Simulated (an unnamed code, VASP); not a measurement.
One calculation of SiC, two programs

```xyz
4
Lattice="3.0000 0.0000 0.0000 -1.5000 2.5981 0.0000 0.0000 0.0000 5.0709" Properties=species:S:1:pos:R:3 pbc="T T T"
Si    0.0000    1.7321    2.5416
Si    1.5000    0.8660    5.0771
C     0.0000    1.7321    4.4309
C     1.5000    0.8660    1.8954
```

Change from the starting cell: epitaxial_xy strain -2.5%.

Alike in both runs: task single point; functional r2SCAN; k mesh 12 × 12 × 6; no spin polarisation.

|  | VASP | unnamed code |
| --- | --- | --- |
| version | VASP 6.6.1 | unnamed code |
| potentials or method | VASP PAW PBE potentials, release 64 (Si, C) | plane waves, PAW |
| plane-wave cutoff (eV) | 520 | 500 |
| occupations | gaussian, width 0.01 eV | fixed |
| valence electrons in the cell | 16 | 16 |

|  | VASP | unnamed code | unnamed code less VASP |
| --- | --- | --- | --- |
| gap on the k mesh at the Fermi level (eV) | 2.34 | 2.33 | -0.006 |
| pressure (GPa) | 11.2 | 11.4 | +0.23 |
| traceless stress, the component that is largest in VASP (GPa) | -11.49 | -11.43 | +0.061 |

VASP's potentials were made for PBE, not for r2SCAN.

How long it took:

|  | VASP | unnamed code |
| --- | --- | --- |
| wall time | not given | 2.5 s |
| run on | 1 core | 4 threads |
| processor | Intel Xeon Platinum 8488C (Sapphire Rapids) | Arm Neoverse V2 |
| launch command | `mpirun -np 1 vasp_std > vasp.out` | `dft run input.yaml --threads 4 --pin off --max-ram 5529MiB --backend cpu --events-out ev --progress --plain --runs-dir out` |

Each time is that of a single run on a shared host, so it is rough. A time includes anything else that the run computed. The unnamed code was a development build.
